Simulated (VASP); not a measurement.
# CdH6 (Pm-3m) in VASP: notebook

The runs below take CdH6 through single point, relaxation of cell and atoms, with PBE.

Program: VASP 6.6.1. These are calculated values, not measurements. Logs are shortened: lines on timing, memory, paths and dates and some standing lists are left out, and cuts for length are marked.

### 1 The cell of the first run

It takes space group Pm-3m (No. 221, cubic). The conventional cell has a = 5.954 Å, b = 5.954 Å, c = 5.954 Å, α = 90.00°, β = 90.00°, γ = 90.00°. Within 5.5 Å of Cd (site symmetry m-3m) lie 24 H at 4.23 Å. H (site symmetry 4mm) has 1 H at 0.75 Å within 1.0 Å.

The cell was generated, and may not be a known phase.

### 2 Single point, PBE

INCAR reads:

```
PREC = Accurate ; ENCUT = 520
EDIFF = 1E-6 ; ISMEAR = 0
SIGMA = 0.02 ; LREAL = False
LASPH = True ; NELM = 80
ALGO = Normal ; ISIF = 2
LWAVE = False ; LCHARG = False
GGA = PE ; NBANDS = 18
```

KPOINTS reads:

```
Automatic mesh
0
Gamma
  4 4 4
```

POSCAR reads:

```
CdH6
1.0
    5.9541879076      0.0000000000      0.0000000000
    0.0000000000      5.9541879076      0.0000000000
    0.0000000000      0.0000000000      5.9541879076
Cd H
1 6
Direct
    0.0000000000      0.0000000000      0.0000000000
    0.9369926700      0.5000000000      0.5000000000
    0.0630073300      0.5000000000      0.5000000000
    0.5000000000      0.5000000000      0.9369926700
    0.5000000000      0.5000000000      0.0630073300
    0.5000000000      0.0630073300      0.5000000000
    0.5000000000      0.9369926700      0.5000000000
```

Potentials or basis: VASP PAW PBE potentials, release 64 (Cd, H).

Started as:

```bash
cat potpaw_PBE.64/Cd/POTCAR potpaw_PBE.64/H/POTCAR > POTCAR
mpirun -np 1 vasp_std > vasp.out
```

OUTCAR:

```text
PREC = Accurate
   ENCUT = 520
   EDIFF = 1E-6
   ISMEAR = 0
   LREAL = False
   LASPH = True
   NELM = 80
   ISIF = 2
   GGA = PE

 ion  position               nearest neighbor table
   1  0.000  0.000  0.000-
   2  0.937  0.500  0.500-   3 0.75
   3  0.063  0.500  0.500-   2 0.75
   4  0.500  0.500  0.937-   5 0.75
   5  0.500  0.500  0.063-   4 0.75
   6  0.500  0.063  0.500-   7 0.75
   7  0.500  0.937  0.500-   6 0.75

  LATTYP: Found a simple cubic cell.
 ALAT       =     5.9541879076

  Lattice vectors:

 A1 = (   5.9541879076,   0.0000000000,   0.0000000000)
 A2 = (   0.0000000000,   5.9541879076,   0.0000000000)
 A3 = (   0.0000000000,   0.0000000000,   5.9541879076)

Analysis of symmetry for initial positions (statically):
=====================================================================
 Subroutine PRICEL returns:
 Original cell was already a primitive cell.

 Routine SETGRP: Setting up the symmetry group for a
 simple cubic supercell.

 Subroutine GETGRP returns: Found 48 space group operations
 (whereof 48 operations were pure point group operations)
 out of a pool of 48 trial point group operations.

The static configuration has the point symmetry O_h .

Analysis of symmetry for dynamics (positions and initial velocities):
=====================================================================
 Subroutine PRICEL returns:
 Original cell was already a primitive cell.

 Routine SETGRP: Setting up the symmetry group for a
 simple cubic supercell.

 Subroutine GETGRP returns: Found 48 space group operations
 (whereof 48 operations were pure point group operations)
 out of a pool of 48 trial point group operations.

The dynamic configuration has the point symmetry O_h .

 Subroutine INISYM returns: Found 48 space group operations
 (whereof 48 operations are pure point group operations),
 and found     1 'primitive' translations

----------------------------------------------------------------------------------------

                                     Primitive cell

  volume of cell :     211.0900

  direct lattice vectors                    reciprocal lattice vectors
     5.954187908  0.000000000  0.000000000     0.167949016  0.000000000  0.000000000
     0.000000000  5.954187908  0.000000000     0.000000000  0.167949016  0.000000000
     0.000000000  0.000000000  5.954187908     0.000000000  0.000000000  0.167949016

  length of vectors
     5.954187908  5.954187908  5.954187908     0.167949016  0.167949016  0.167949016

  position of ions in fractional coordinates (direct lattice)
     0.000000000  0.000000000  0.000000000
     0.936992670  0.500000000  0.500000000
     0.063007330  0.500000000  0.500000000
     0.500000000  0.500000000  0.936992670
     0.500000000  0.500000000  0.063007330
     0.500000000  0.063007330  0.500000000
     0.500000000  0.936992670  0.500000000

  ion indices of the primitive-cell ions
   primitive index   ion index
                 1           1
                 2           2
                 3           3
                 4           4
                 5           5
                 6           6
                 7           7

----------------------------------------------------------------------------------------

 KPOINTS: Automatic mesh

Automatic generation of k-mesh.
 Grid dimensions read from file:
 generate k-points for:    4    4    4

 Generating k-lattice:

  Cartesian coordinates                     Fractional coordinates (reciprocal lattice)
     0.041987254  0.000000000  0.000000000     0.250000000  0.000000000  0.000000000
     0.000000000  0.041987254  0.000000000     0.000000000  0.250000000  0.000000000
     0.000000000  0.000000000  0.041987254     0.000000000  0.000000000  0.250000000

  Length of vectors
     0.041987254  0.041987254  0.041987254

  Shift w.r.t. Gamma in fractional coordinates (k-lattice)
     0.000000000  0.000000000  0.000000000

 Subroutine IBZKPT returns following result:
 ===========================================

 Found     10 irreducible k-points:

 Following reciprocal coordinates:
            Coordinates               Weight
  0.000000  0.000000  0.000000      1.000000
  0.250000  0.000000  0.000000      6.000000
  0.500000  0.000000  0.000000      3.000000
  0.250000  0.250000  0.000000     12.000000
  0.500000  0.250000  0.000000     12.000000
  0.500000  0.500000  0.000000      3.000000
  0.250000  0.250000  0.250000      8.000000
  0.500000  0.250000  0.250000     12.000000
  0.500000  0.500000  0.250000      6.000000
  0.500000  0.500000  0.500000      1.000000
   k-points           NKPTS =     10   k-points in BZ     NKDIM =     10   number of bands    NBANDS=     18
   number of dos      NEDOS =    301   number of ions     NIONS =      7
   total plane-waves  NPLWV = 110592
   dimension x,y,z NGX =    48 NGY =   48 NGZ =   48
   dimension x,y,z NGXF=    96 NGYF=   96 NGZF=   96
   ions per type =               1   6
   NGX,Y,Z   is equivalent  to a cutoff of  13.40, 13.40, 13.40 a.u.
   NGXF,Y,Z  is equivalent  to a cutoff of  26.80, 26.80, 26.80 a.u.
 SYSTEM =  unknown system
   PREC   = accura    normal or accurate (medium, high low for compatibility)
   ISTART =      0    job   : 0-new  1-cont  2-samecut
   ICHARG =      2    charge: 1-file 2-atom 10-const
   ISPIN  =      1    spin polarized calculation?
   LNONCOLLINEAR =      F non collinear calculations
   LSORBIT =      F    spin-orbit coupling
   LASPH  =      T    aspherical Exc in radial PAW
   ENCUT  =  520.0 eV  38.22 Ry    6.18 a.u.  11.07 11.07 11.07*2*pi/ulx,y,z
   NELM   =     80;   NELMIN=  2; NELMDL= -5     # of ELM steps
   EDIFF  = 0.1E-05   stopping-criterion for ELM
   LREAL  =      F    real-space projection
   EDIFFG = 0.1E-04   stopping-criterion for IOM
   NSW    =      0    number of steps for IOM
   IBRION =     -1    ionic relax: 0-MD 1-quasi-New 2-CG
   NFREE  =      0    steps in history (QN), initial steepest desc. (CG)
   ISIF   =      2    stress and relaxation
   ISYM   =      2    0-nonsym 1-usesym 2-fastsym
   POTIM  = 0.5000    time-step for ionic-motion
   TEBEG  =    0.0;   TEEND  =   0.0 temperature during run
   PSTRESS=    0.0 pullay stress
   NELECT =      18.0000    total number of electrons
   NUPDOWN=      -1.0000    fix difference up-down
   EMIN   =  10.00;   EMAX   =-10.00  energy-range for DOS
   EFERMI =   0.00;   METHOD = LEGACY
   ISMEAR =     0;   SIGMA  =   0.02  broadening in eV -4-tet -1-fermi 0-gaus
   EFERMI_NEDOS =   21; number of points for ismear=-14 and -15
   IALGO  =     38    algorithm
   IMIX   =      4    mixing-type and parameters
     AMIX     =   0.40;   BMIX     =  1.00
     AMIX_MAG =   1.60;   BMIX_MAG =  1.00
  volume/ion in A,a.u.               =      30.16       203.50
  Fermi-wavevector in a.u.,A,eV,Ry     =   0.720570  1.361681  7.064442  0.519222
  Thomas-Fermi vector in A             =   1.810056
   LORBIT       =      0    0 simple, 1 ext, 2 COOP (PROOUT), +10 PAW based schemes
   GGA     = PE    functional components
   LHFCALC =     F    Hartree Fock is set to
   AEXX    =    0.0000 exact exchange contribution
   IVDW    =     0    specifies the selected vdW correction
   LEPSILON=     F    determine dielectric tensor
   LRPA    =     F    only Hartree local field effects (RPA)
 non-spin polarized calculation
 Gauss-broadening in eV      SIGMA  =   0.02
  energy-cutoff  :      520.00
  volume of cell :      211.09
 maximum number of plane-waves:      5716
 NGX is ok and might be reduce to    48

 number of electron      18.0000013 magnetization

 Free energy of the ion-electron system (eV)
  ---------------------------------------------------
  ext. energy  EPLUGINS =         0.00000000
  ---------------------------------------------------
  free energy    TOTEN  =       -20.37984907 eV

  energy without entropy =      -20.37984907  energy(sigma->0) =      -20.37984907

 E-fermi :  -4.0747     XC(G=0):  -4.4768

 val. band max:       -4.2013958643   @ k =   0.5000   0.5000   0.5000
 cond. band min:      -0.4374380517   @ k =   0.5000   0.5000   0.5000
 fundamental gap:      3.7639578126
 Fermi energy:        -4.0746914683

 k-point     1 :       0.0000    0.0000    0.0000
  band No.  band energies     occupation
      1     -10.4547      2.00000
      2     -10.4547      2.00000
      3     -10.4502      2.00000
      4     -10.4502      2.00000
      5     -10.4502      2.00000
      6      -9.5104      2.00000
[... 10 lines left out ...]
     17       3.7984      0.00000
     18       3.7984      0.00000

 k-point     2 :       0.2500    0.0000    0.0000
  band No.  band energies     occupation
      1     -10.4539      2.00000
      2     -10.4529      2.00000
      3     -10.4507      2.00000
      4     -10.4507      2.00000
      5     -10.4502      2.00000
      6      -9.4622      2.00000
[... 10 lines left out ...]
     17       3.2703      0.00000
     18       4.6535      0.00000

 k-point     3 :       0.5000    0.0000    0.0000
  band No.  band energies     occupation
      1     -10.4531      2.00000
      2     -10.4512      2.00000
      3     -10.4512      2.00000
      4     -10.4510      2.00000
      5     -10.4501      2.00000
      6      -9.3831      2.00000
[... 10 lines left out ...]
     17       2.9630      0.00000
     18       5.0235      0.00000

 k-point     4 :       0.2500    0.2500    0.0000
  band No.  band energies     occupation
      1     -10.4530      2.00000
      2     -10.4519      2.00000
      3     -10.4515      2.00000
      4     -10.4507      2.00000
      5     -10.4507      2.00000
      6      -9.4190      2.00000
[... 81 lines left out ...]
      4     -10.4506      2.00000
      5     -10.4492      2.00000
      6      -9.3177      2.00000
[... 10 lines left out ...]
     17       4.2998      0.00000
     18       4.4316      0.00000

 k-point     9 :       0.5000    0.5000    0.2500
  band No.  band energies     occupation
      1     -10.4555      2.00000
      2     -10.4533      2.00000
      3     -10.4533      2.00000
      4     -10.4498      2.00000
      5     -10.4481      2.00000
      6      -9.2566      2.00000
[... 10 lines left out ...]
     17       4.0341      0.00000
     18       4.3826      0.00000

 k-point    10 :       0.5000    0.5000    0.5000
  band No.  band energies     occupation
      1     -10.4554      2.00000
      2     -10.4554      2.00000
      3     -10.4554      2.00000
      4     -10.4481      2.00000
      5     -10.4481      2.00000
      6      -9.2500      2.00000
[... 10 lines left out ...]
     17       4.4174      0.00000
     18       4.4174      0.00000

------------------------ aborting loop because EDIFF is reached ----------------------------------------

  FORCE on cell =-STRESS in cart. coord.  units (eV):
  Direction    XX          YY          ZZ          XY          YZ          ZX
  --------------------------------------------------------------------------------------
  -------------------------------------------------------------------------------------
  Total       -0.0616106     -0.0616106     -0.0616106      0.0000000      0.0000000     -0.0000000
  in kB       -0.4676259     -0.4676259     -0.4676259      0.0000000      0.0000000     -0.0000000
  external PRESSURE =      -0.4676259 kB  Pullay stress =       0.0000000 kB

 VOLUME and BASIS-vectors are now :
 -----------------------------------------------------------------------------
  energy-cutoff  :      520.00
  volume of cell :      211.09
      direct lattice vectors                 reciprocal lattice vectors
     5.954187908  0.000000000  0.000000000     0.167949016  0.000000000  0.000000000
     0.000000000  5.954187908  0.000000000     0.000000000  0.167949016  0.000000000
     0.000000000  0.000000000  5.954187908     0.000000000  0.000000000  0.167949016

 POSITION                                       TOTAL-FORCE (eV/Angst)
 -----------------------------------------------------------------------------------
      0.00000      0.00000      0.00000        -0.000000     -0.000000      0.000000
      5.57903      2.97709      2.97709         0.013591     -0.000000      0.000000
      0.37516      2.97709      2.97709        -0.013591     -0.000000      0.000000
      2.97709      2.97709      5.57903         0.000000     -0.000000      0.013591
      2.97709      2.97709      0.37516        -0.000000     -0.000000     -0.013591
      2.97709      0.37516      2.97709        -0.000000     -0.013591      0.000000
      2.97709      5.57903      2.97709        -0.000000      0.013591      0.000000
 -----------------------------------------------------------------------------------
    total drift:                                0.000000      0.000000      0.000000

  FREE ENERGIE OF THE ION-ELECTRON SYSTEM (eV)
  ---------------------------------------------------
  free  energy   TOTEN  =       -20.3798490701 eV

  energy  without entropy=      -20.3798490701  energy(sigma->0) =      -20.37984907
```

Wall time 21 s (1 thread of Intel Xeon 6975P-C (Granite Rapids), shared host); peak memory 0.31 GiB.

What came out:

```
Free energy            : -20.3798 eV
Pressure               : 0.0 GPa
Largest force          : 0.014 eV/Å
Band gap on the k mesh : 3.76 eV
```

Forces in eV/Å, atoms in the order of the input:
```
Cd   0.000  0.000  0.000
H    0.014  0.000  0.000
H   -0.014  0.000  0.000
H    0.000  0.000  0.014
H    0.000  0.000 -0.014
H    0.000 -0.014  0.000
H    0.000  0.014  0.000
```

Levels at points of the mesh, in eV from the valence-band top:
| k point | band 7 | band 8 | band 9 | band 10 | band 11 | band 12 |
| --- | --- | --- | --- | --- | --- | --- |
| (0.00, 0.00, 0.00) | -4.95 | -4.95 | -0.20 | 4.44 | 4.44 | 4.44 |
| (0.50, 0.00, 0.00) | -5.07 | -4.95 | -0.22 | 4.02 | 4.98 | 4.98 |
| (0.50, 0.50, 0.00) | -5.06 | -5.06 | -0.16 | 3.99 | 3.99 | 4.53 |
| (0.50, 0.50, 0.50) | -5.05 | -5.05 | 0.00 | 3.76 | 3.76 | 3.76 |

### 3 Relaxation of cell and atoms, PBE

This run uses another cell than the first one, of 21.09 Å³/atom.

INCAR reads:

```
SYSTEM = CdH6
PREC = Accurate
ENCUT = 500
EDIFF = 1E-7
ISMEAR = 0
SIGMA = 0.02
LREAL = .FALSE.
LASPH = .TRUE.
NELM = 120
ALGO = Normal
ISIF = 3
LWAVE = .FALSE.
LCHARG = .FALSE.
GGA = PE
IBRION = 2
NSW = 100
EDIFFG = -0.01
GGA_COMPAT = .FALSE.
NELMIN = 4
```

KPOINTS reads:

```
Automatic mesh
0
G
  4 4 4
  0 0 0
```

POSCAR reads:

```
CdH6
1.0
    5.2850016273      0.0000000000      0.0000000000
    0.0000000000      5.2850016273      0.0000000000
    0.0000000000      0.0000000000      5.2850016273
Cd H
1 6
Direct
    0.0000000000      0.0000000000      0.0000000000
    0.9289947886      0.5000000000      0.5000000000
    0.0710052114      0.5000000000      0.5000000000
    0.5000000000      0.5000000000      0.9289947886
    0.5000000000      0.5000000000      0.0710052114
    0.5000000000      0.0710052114      0.5000000000
    0.5000000000      0.9289947886      0.5000000000
```

Potentials or basis: VASP PAW PBE potentials, release 64 (Cd, H).

Started as:

```bash
cat potpaw_PBE.64/Cd/POTCAR potpaw_PBE.64/H/POTCAR > POTCAR
mpirun -np 1 vasp_std > vasp.out
```

Wall time 3.3 min (1 thread of Intel Xeon 8481C, shared host); peak memory 0.24 GiB.

The run converged. Its results:

```yaml
Free_energy: -20.3315 eV
Relaxed_volume: 23.69 Å³/atom
Relaxed_cell: a = 5.494 Å, b = 5.494 Å, c = 5.494 Å, α = 90.00°, β = 90.00°, γ = 90.00°
Space_group_after_relaxing_to_0.1_Å: Pm-3m (No. 221)
Energy_gained_by_relaxing: 1.9 meV/atom
Ionic_steps: 13
Pressure_after_relaxing: 0.0 GPa
Band_gap_on_the_k_mesh: 3.50 eV
```

Step by step:
| step | energy change (eV) | largest force (eV/Å) | pressure (GPa) | volume (Å³) |
| --- | --- | --- | --- | --- |
| 1 | 0.0000 | 0.0320 | 0.22 | 147.62 |
| 2 | -0.0009 | 0.0399 | 0.26 | 148.22 |
| 3 | -0.0013 | 0.1446 | 0.33 | 149.09 |
| 4 | -0.0014 | 0.1445 | 0.33 | 149.21 |
| 5 | -0.0019 | 0.1438 | 0.33 | 149.56 |
| 6 | -0.0028 | 0.1426 | 0.31 | 150.26 |
| 7 | -0.0045 | 0.1404 | 0.29 | 151.67 |
| 8 | -0.0074 | 0.1372 | 0.25 | 154.52 |
| 9 | -0.0112 | 0.1346 | 0.16 | 160.33 |
| 10 | -0.0105 | 0.1447 | 0.02 | 172.38 |
| 11 | -0.0121 | 0.1436 | 0.10 | 165.81 |
| 12 | -0.0119 | 0.1584 | -0.12 | 165.80 |
| 13 | -0.0130 | 0.0000 | 0.00 | 165.81 |

Final structure:
```
Cd H
1.0
     5.49371    0.00000    0.00000
     0.00000    5.49371    0.00000
     0.00000    0.00000    5.49371
Cd H
1 6
Direct
  0.00000 0.00000 0.00000
  0.93174 0.50000 0.50000
  0.06826 0.50000 0.50000
  0.50000 0.50000 0.93174
  0.50000 0.50000 0.06826
  0.50000 0.06826 0.50000
  0.50000 0.93174 0.50000
```

Levels at points of the mesh, in eV from the valence-band top:
```tsv
k point	band 7	band 8	band 9	band 10	band 11	band 12
(0.00, 0.00, 0.00)	-5.11	-5.11	-0.26	4.32	4.32	4.32
(0.50, 0.00, 0.00)	-5.33	-5.11	-0.34	4.05	5.10	5.10
(0.50, 0.50, 0.00)	-5.30	-5.29	-0.29	3.88	3.88	4.33
(0.50, 0.50, 0.50)	-5.27	-5.27	0.00	3.50	3.50	3.50
```

A k mesh can miss the band edges.

### 4 Relaxation of cell and atoms, PBE

INCAR reads:

```
SYSTEM = CdH6
PREC = Accurate
ENCUT = 600
EDIFF = 1E-7
ISMEAR = 0
SIGMA = 0.02
LREAL = .False.
LASPH = .True.
NELM = 60
ALGO = Normal
ISIF = 3
LWAVE = .False.
LCHARG = .False.
GGA = PE
IBRION = 2
NSW = 100
EDIFFG = -0.01
```

KPOINTS reads:

```
regular mesh
0
Gamma
  4 4 4
  0 0 0
```

POSCAR reads:

```
CdH6
1.0
    5.9541879076      0.0000000000      0.0000000000
    0.0000000000      5.9541879076      0.0000000000
    0.0000000000      0.0000000000      5.9541879076
Cd H
1 6
Direct
    0.0000000000      0.0000000000      0.0000000000
    0.9369926700      0.5000000000      0.5000000000
    0.0630073300      0.5000000000      0.5000000000
    0.5000000000      0.5000000000      0.9369926700
    0.5000000000      0.5000000000      0.0630073300
    0.5000000000      0.0630073300      0.5000000000
    0.5000000000      0.9369926700      0.5000000000
```

Started as:

```bash
cat potpaw_PBE.64/Cd/POTCAR potpaw_PBE.64/H/POTCAR > POTCAR
mpirun -np 1 vasp_std > vasp.out
```

It took 59 s on 1 thread of Intel Xeon 8481C, shared host; peak memory 0.34 GiB.

It converged, with:

```
Free energy                           : -20.3848 eV
Relaxed volume                        : 30.15 Å³/atom
Relaxed cell                          : a = 5.954 Å, b = 5.954 Å, c = 5.954 Å, α = 90.00°, β = 90.00°, γ = 90.00°
Space group after relaxing (to 0.1 Å) : Pm-3m (No. 221)
Energy gained by relaxing             : 0.0 meV/atom
Ionic steps                           : 3
Pressure after relaxing               : 0.0 GPa
Band gap on the k mesh                : 3.76 eV
```

Final structure:
```yaml
crystal:
  lattice:
    - [5.95398, 0.00000, 0.00000]
    - [0.00000, 5.95398, 0.00000]
    - [0.00000, 0.00000, 5.95398]
  atoms:
    - { symbol: Cd, position: [0.00000, 0.00000, 0.00000] }
    - { symbol: H, position: [0.93704, 0.50000, 0.50000] }
    - { symbol: H, position: [0.06296, 0.50000, 0.50000] }
    - { symbol: H, position: [0.50000, 0.50000, 0.93704] }
    - { symbol: H, position: [0.50000, 0.50000, 0.06296] }
    - { symbol: H, position: [0.50000, 0.06296, 0.50000] }
    - { symbol: H, position: [0.50000, 0.93704, 0.50000] }
```

Levels at points of the mesh, in eV from the valence-band top:
| k point | band 5 | band 6 | band 7 | band 8 | band 9 | band 10 | band 11 | band 12 | band 13 |
| --- | --- | --- | --- | --- | --- | --- | --- | --- | --- |
| (0.00, 0.00, 0.00) | -6.25 | -5.31 | -4.95 | -4.95 | -0.20 | 4.44 | 4.44 | 4.44 | 6.70 |
| (0.50, 0.00, 0.00) | -6.25 | -5.18 | -5.07 | -4.95 | -0.22 | 4.02 | 4.98 | 4.98 | 5.92 |
| (0.50, 0.50, 0.00) | -6.25 | -5.06 | -5.06 | -5.06 | -0.16 | 3.99 | 3.99 | 4.54 | 5.31 |
| (0.50, 0.50, 0.50) | -6.25 | -5.05 | -5.05 | -5.05 | 0.00 | 3.76 | 3.76 | 3.76 | 4.00 |

### 5 Summary

```tsv
task	cell	cutoff (eV)	gap on the mesh (eV)	pressure (GPa)	relaxed volume (Å³/atom)
single point	a = 5.954 Å, 7 atoms, atomic positions A	520	3.76	0.0	-
relaxation of cell and atoms	relaxed from a = 5.285 Å, 7 atoms, atomic positions B	500	3.50	0.0	23.69
relaxation of cell and atoms	relaxed from a = 5.954 Å, 7 atoms, atomic positions A	600	3.76	0.0	30.15
```

Alike in all rows: level PBE; potentials or basis VASP PAW PBE potentials, release 64 (Cd, H); no spin polarisation; k mesh 4 × 4 × 4; smearing gaussian 0.02 eV.

Total energies depend on the potentials used, so only differences within one code and one set of settings carry meaning.
